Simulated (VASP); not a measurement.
# AcCuGe (P-6m2) in VASP: single point with PBEsol

Aim: the single point of AcCuGe with PBEsol.

Everything below comes from runs of VASP 6.6.1. Logs are shortened: lines on timing, memory, paths and dates and some standing lists are left out, and cuts for length are marked.

## (1) The cell of the first run

It takes space group P-6m2 (No. 187, hexagonal). The conventional cell has a = 4.273 Å, b = 4.273 Å, c = 4.369 Å, α = 90.00°, β = 90.00°, γ = 120.00°. Within 4.4 Å of Ac (site symmetry -6m2) lie 6 Cu at 3.30 Å and 6 Ge at 3.30 Å and 8 Ac at 4.27 to 4.37 Å. Cu (site symmetry -6m2) has 3 Ge at 2.47 Å and 6 Ac at 3.30 Å within 3.3 Å. Ge (site symmetry -6m2) has 3 Cu at 2.47 Å and 6 Ac at 3.30 Å within 3.3 Å.

## (2) Single point, PBEsol

Contents of POSCAR:

```
AcCuGe
1.0
    4.2728235604      0.0000000000      0.0000000000
   -2.1364117802      3.7003737492      0.0000000000
    0.0000000000      0.0000000000      4.3694321653
Ac Cu Ge
1 1 1
Direct
    0.0000000000      0.0000000000      0.0000000000
    0.6666666667      0.3333333333      0.5000000000
    0.3333333333      0.6666666667      0.5000000000
```

Contents of INCAR.step1:

```
PREC = Accurate ; ENCUT = 520
EDIFF = 1E-6 ; ISMEAR = 0
SIGMA = 0.05 ; LREAL = F
LASPH = T ; NELM = 100
ALGO = Normal ; ISIF = 2
LWAVE = F ; LCHARG = T
LMAXMIX = 6 ; GGA = PS
NBANDS = 25
```

Contents of KPOINTS.step1:

```
regular mesh
0
Gamma
  8 8 8
```

Contents of INCAR.step2:

```
PREC = Accurate ; ENCUT = 520
EDIFF = 1E-6 ; ISMEAR = -5
SIGMA = 0.05 ; LREAL = F
LASPH = T ; NELM = 100
ALGO = Normal ; ISIF = 2
LWAVE = F ; LCHARG = F
LMAXMIX = 6 ; GGA = PS
LORBIT = 11 ; NEDOS = 1001
ICHARG = 11
```

Contents of KPOINTS.step2:

```
regular mesh
0
Gamma
  12 12 12
```

Potentials or basis: VASP PAW PBE potentials, release 64 (Ac, Cu, Ge_d).

The run is started by

```console
$ cat potpaw_PBE.64/Ac/POTCAR potpaw_PBE.64/Cu/POTCAR potpaw_PBE.64/Ge_d/POTCAR > POTCAR
$ cp INCAR.step1 INCAR
$ cp KPOINTS.step1 KPOINTS
$ mpirun -np 1 vasp_std > vasp.out
$ cp INCAR.step2 INCAR
$ cp KPOINTS.step2 KPOINTS
$ mpirun -np 1 vasp_std > vasp.out
```

OUTCAR:

```text
PREC = Accurate
   ENCUT = 520
   EDIFF = 1E-6
   ISMEAR = -5
   LREAL = F
   LASPH = T
   NELM = 100
   ISIF = 2
   GGA = PS
   LORBIT = 11
   ICHARG = 11

 ion  position               nearest neighbor table
   1  0.000  0.000  0.000-   3 3.30   3 3.30   3 3.30   3 3.30   3 3.30   3 3.30
   2  0.667  0.333  0.500-   3 2.47   3 2.47   3 2.47
   3  0.333  0.667  0.500-   2 2.47   2 2.47   2 2.47   1 3.30   1 3.30   1 3.30   1 3.30   1 3.30
                             1 3.30

  LATTYP: Found a hexagonal cell.
 ALAT       =     4.2728235604
 C/A-ratio  =     1.0226100150

  Lattice vectors:

 A1 = (   4.2728235604,   0.0000000000,   0.0000000000)
 A2 = (  -2.1364117802,   3.7003737492,   0.0000000000)
 A3 = (   0.0000000000,   0.0000000000,   4.3694321653)

Analysis of symmetry for initial positions (statically):
=====================================================================
 Subroutine PRICEL returns:
 Original cell was already a primitive cell.

 Routine SETGRP: Setting up the symmetry group for a
 hexagonal supercell.

 Subroutine GETGRP returns: Found 12 space group operations
 (whereof 12 operations were pure point group operations)
 out of a pool of 24 trial point group operations.

The static configuration has the point symmetry D_3h.

Analysis of symmetry for dynamics (positions and initial velocities):
=====================================================================
 Subroutine PRICEL returns:
 Original cell was already a primitive cell.

 Routine SETGRP: Setting up the symmetry group for a
 hexagonal supercell.

 Subroutine GETGRP returns: Found 12 space group operations
 (whereof 12 operations were pure point group operations)
 out of a pool of 24 trial point group operations.

The dynamic configuration has the point symmetry D_3h.

 Subroutine INISYM returns: Found 12 space group operations
 (whereof 12 operations are pure point group operations),
 and found     1 'primitive' translations

----------------------------------------------------------------------------------------

                                     Primitive cell

  volume of cell :      69.0853

  direct lattice vectors                    reciprocal lattice vectors
     4.272823560  0.000000000  0.000000000     0.234037279  0.135121486  0.000000000
    -2.136411780  3.700373749  0.000000000     0.000000000  0.270242972  0.000000000
     0.000000000  0.000000000  4.369432165     0.000000000  0.000000000  0.228862690

  length of vectors
     4.272823560  4.272823560  4.369432165     0.270242972  0.270242972  0.228862690

  position of ions in fractional coordinates (direct lattice)
     0.000000000  0.000000000  0.000000000
     0.666666667  0.333333333  0.500000000
     0.333333333  0.666666667  0.500000000

  ion indices of the primitive-cell ions
   primitive index   ion index
                 1           1
                 2           2
                 3           3

----------------------------------------------------------------------------------------

 KPOINTS: regular mesh

Automatic generation of k-mesh.
 Grid dimensions read from file:
 generate k-points for:   12   12   12

 Generating k-lattice:

  Cartesian coordinates                     Fractional coordinates (reciprocal lattice)
     0.019503107  0.011260124  0.000000000     0.083333333  0.000000000  0.000000000
     0.000000000  0.022520248  0.000000000     0.000000000  0.083333333  0.000000000
     0.000000000  0.000000000  0.019071891     0.000000000  0.000000000  0.083333333

  Length of vectors
     0.022520248  0.022520248  0.019071891

  Shift w.r.t. Gamma in fractional coordinates (k-lattice)
     0.000000000  0.000000000  0.000000000

 TETIRR: Found   1758 inequivalent tetrahedra from    10368

 Subroutine IBZKPT returns following result:
 ===========================================

 Found    133 irreducible k-points:

 Following reciprocal coordinates:
            Coordinates               Weight
  0.000000  0.000000  0.000000      1.000000
  0.083333 -0.000000  0.000000      6.000000
  0.166667  0.000000  0.000000      6.000000
  0.250000 -0.000000  0.000000      6.000000
  0.333333  0.000000  0.000000      6.000000
  0.416667 -0.000000  0.000000      6.000000
[... 16 lines left out ...]
  0.250000 -0.000000  0.083333     12.000000
  0.333333  0.000000  0.083333     12.000000
 [... further k-points ...]
   k-points           NKPTS =    133   k-points in BZ     NKDIM =    133   number of bands    NBANDS=     22
   number of dos      NEDOS =   1001   number of ions     NIONS =      3
   total plane-waves  NPLWV =  32768
   dimension x,y,z NGX =    32 NGY =   32 NGZ =   32
   dimension x,y,z NGXF=    64 NGYF=   64 NGZF=   64
   ions per type =               1   1   1
   NGX,Y,Z   is equivalent  to a cutoff of  12.45, 12.45, 12.18 a.u.
   NGXF,Y,Z  is equivalent  to a cutoff of  24.90, 24.90, 24.35 a.u.
 SYSTEM =  unknown system
   PREC   = accura    normal or accurate (medium, high low for compatibility)
   ISTART =      0    job   : 0-new  1-cont  2-samecut
   ICHARG =     11    charge: 1-file 2-atom 10-const
   ISPIN  =      1    spin polarized calculation?
   LNONCOLLINEAR =      F non collinear calculations
   LSORBIT =      F    spin-orbit coupling
   LASPH  =      T    aspherical Exc in radial PAW
   ENCUT  =  520.0 eV  38.22 Ry    6.18 a.u.   7.94  7.94  8.12*2*pi/ulx,y,z
   NELM   =    100;   NELMIN=  2; NELMDL=  0     # of ELM steps
   EDIFF  = 0.1E-05   stopping-criterion for ELM
   LREAL  =      F    real-space projection
   EDIFFG = 0.1E-04   stopping-criterion for IOM
   NSW    =      0    number of steps for IOM
   IBRION =     -1    ionic relax: 0-MD 1-quasi-New 2-CG
   NFREE  =      0    steps in history (QN), initial steepest desc. (CG)
   ISIF   =      2    stress and relaxation
   ISYM   =      2    0-nonsym 1-usesym 2-fastsym
   POTIM  = 0.5000    time-step for ionic-motion
   TEBEG  =    0.0;   TEEND  =   0.0 temperature during run
   PSTRESS=    0.0 pullay stress
   NELECT =      36.0000    total number of electrons
   NUPDOWN=      -1.0000    fix difference up-down
   EMIN   =  10.00;   EMAX   =-10.00  energy-range for DOS
   EFERMI =   0.00;   METHOD = LEGACY
   ISMEAR =    -5;   SIGMA  =   0.05  broadening in eV -4-tet -1-fermi 0-gaus
   EFERMI_NEDOS =   21; number of points for ismear=-14 and -15
   IALGO  =     38    algorithm
   IMIX   =      4    mixing-type and parameters
     AMIX     =   0.40;   BMIX     =  1.00
     AMIX_MAG =   1.60;   BMIX_MAG =  1.00
  volume/ion in A,a.u.               =      23.03       155.40
  Fermi-wavevector in a.u.,A,eV,Ry     =   1.317388  2.489503 23.613075  1.735512
  Thomas-Fermi vector in A             =   2.447433
   LORBIT       =     11    0 simple, 1 ext, 2 COOP (PROOUT), +10 PAW based schemes
   GGA     = PS    functional components
   LHFCALC =     F    Hartree Fock is set to
   AEXX    =    0.0000 exact exchange contribution
   IVDW    =     0    specifies the selected vdW correction
   LEPSILON=     F    determine dielectric tensor
   LRPA    =     F    only Hartree local field effects (RPA)
 non-spin polarized calculation
 Fermi weights with tetrahedron method with Bloechl corrections
  energy-cutoff  :      520.00
  volume of cell :       69.09
 maximum number of plane-waves:      1890
 NGX is ok and might be reduce to    32

 number of electron      35.9999975 magnetization

 Free energy of the ion-electron system (eV)
  ---------------------------------------------------
  ext. energy  EPLUGINS =         0.00000000
  ---------------------------------------------------
  free energy    TOTEN  =       -15.52559927 eV

  energy without entropy =      -15.52559927  energy(sigma->0) =      -15.52559927

 E-fermi :   6.8231     XC(G=0): -10.9246

 val. band max:        6.9682613095   @ k =   0.0000   0.0000   0.2500
 cond. band min:       6.7457920141   @ k =   0.5000  -0.0000   0.0833
 fundamental gap:     -0.2224692954
 Fermi energy:         6.8231451906

 k-point     1 :       0.0000    0.0000    0.0000
  band No.  band energies     occupation
      1     -28.0605      2.00000
      2     -16.7420      2.00000
      3     -16.7420      2.00000
      4     -16.7397      2.00000
      5     -16.7370      2.00000
      6     -16.7370      2.00000
[... 14 lines left out ...]
     21      10.6662      0.00000
     22      10.6674      0.00000

 k-point     2 :       0.0833   -0.0000    0.0000
  band No.  band energies     occupation
      1     -28.0586      2.00000
      2     -16.7421      2.00000
      3     -16.7418      2.00000
      4     -16.7396      2.00000
      5     -16.7372      2.00000
      6     -16.7370      2.00000
[... 14 lines left out ...]
     21      10.1885      0.00000
     22      10.5136      0.00000

 k-point     3 :       0.1667    0.0000    0.0000
  band No.  band energies     occupation
      1     -28.0534      2.00000
      2     -16.7423      2.00000
      3     -16.7413      2.00000
      4     -16.7391      2.00000
      5     -16.7377      2.00000
      6     -16.7371      2.00000
[... 14 lines left out ...]
     21       9.8959      0.00000
     22      10.2959      0.00000
[... 476 lines left out ...]
 k-point    23 :       0.2500   -0.0000    0.0833
  band No.  band energies     occupation
      1     -28.0455      2.00000
      2     -16.7426      2.00000
      3     -16.7405      2.00000
      4     -16.7385      2.00000
      5     -16.7382      2.00000
      6     -16.7373      2.00000
[... 14 lines left out ...]
     21       9.9827      0.00000
     22      10.0480      0.00000

 k-point    24 :       0.3333    0.0000    0.0833
  band No.  band energies     occupation
      1     -28.0384      2.00000
      2     -16.7429      2.00000
      3     -16.7398      2.00000
      4     -16.7390      2.00000
      5     -16.7377      2.00000
      6     -16.7375      2.00000
[... 14 lines left out ...]
     21       9.5833      0.00000
     22      10.2798      0.00000

 [... further k-points ...]

------------------------ aborting loop because EDIFF is reached ----------------------------------------

  FORCE on cell =-STRESS in cart. coord.  units (eV):
  Direction    XX          YY          ZZ          XY          YZ          ZX
  --------------------------------------------------------------------------------------
  -------------------------------------------------------------------------------------
  Total        0.5603471      0.5603471      0.4027666      0.0000000     -0.0000000      0.0000000
  in kB       12.9951753     12.9951753      9.3406801      0.0000000     -0.0000000      0.0000000
  external PRESSURE =      11.7770103 kB  Pullay stress =       0.0000000 kB

 VOLUME and BASIS-vectors are now :
 -----------------------------------------------------------------------------
  energy-cutoff  :      520.00
  volume of cell :       69.09
      direct lattice vectors                 reciprocal lattice vectors
     4.272823560  0.000000000  0.000000000     0.234037279  0.135121486  0.000000000
    -2.136411780  3.700373749  0.000000000     0.000000000  0.270242972  0.000000000
     0.000000000  0.000000000  4.369432165     0.000000000  0.000000000  0.228862690

 POSITION                                       TOTAL-FORCE (eV/Angst)
 -----------------------------------------------------------------------------------
      0.00000      0.00000      0.00000        -0.000000      0.000000      0.000000
      2.13641      1.23346      2.18472         0.000000     -0.000000      0.000000
     -0.00000      2.46692      2.18472        -0.000000      0.000000      0.000000
 -----------------------------------------------------------------------------------
    total drift:                                0.002119     -0.001223      0.000000

  FREE ENERGIE OF THE ION-ELECTRON SYSTEM (eV)
  ---------------------------------------------------
  free  energy   TOTEN  =       -15.5255992744 eV

  energy  without entropy=      -15.5255992744  energy(sigma->0) =      -15.52559927

 total charge

# of ion       s       p       d       f       tot
--------------------------------------------------
    1        2.071   5.597   0.585   0.087   8.340
    2        0.496   0.377   9.142   0.000  10.014
    3        1.121   1.305  10.001   0.000  12.428
--------------------------------------------------
tot          3.688   7.279  19.727   0.087  30.782
```

Run time: 86 s. Hardware: 1 thread of Intel Xeon 6975P-C (Granite Rapids), shared host; peak memory 0.39 GiB.

Results:

```
Valence electrons inside the program's atomic spheres : Ac 8.34; Cu 10.01; Ge 12.43
```

Levels at points of the mesh, in eV from the Fermi level:
```tsv
k point	band 14	band 15	band 16	band 17	band 18	band 19	band 20	band 21	band 22
(0.00, 0.00, 0.00)	-3.14	-3.14	-0.27	-0.27	-0.09	0.03	0.96	3.84	3.84
(0.50, 0.00, 0.00)	-3.23	-3.20	-3.04	-0.79	-0.46	-0.14	2.61	3.71	3.71
(0.00, 0.00, 0.50)	-3.19	-3.19	-2.97	0.87	0.87	1.94	1.94	2.07	2.07
(0.50, 0.00, 0.50)	-3.07	-3.02	-2.81	-1.81	-1.56	0.47	2.94	4.71	5.37
```

Caveat: the PAW data sets were made with another functional, which shifts forces and pressure a little; spin-orbit coupling is left out, which moves the levels of the heavy elements.
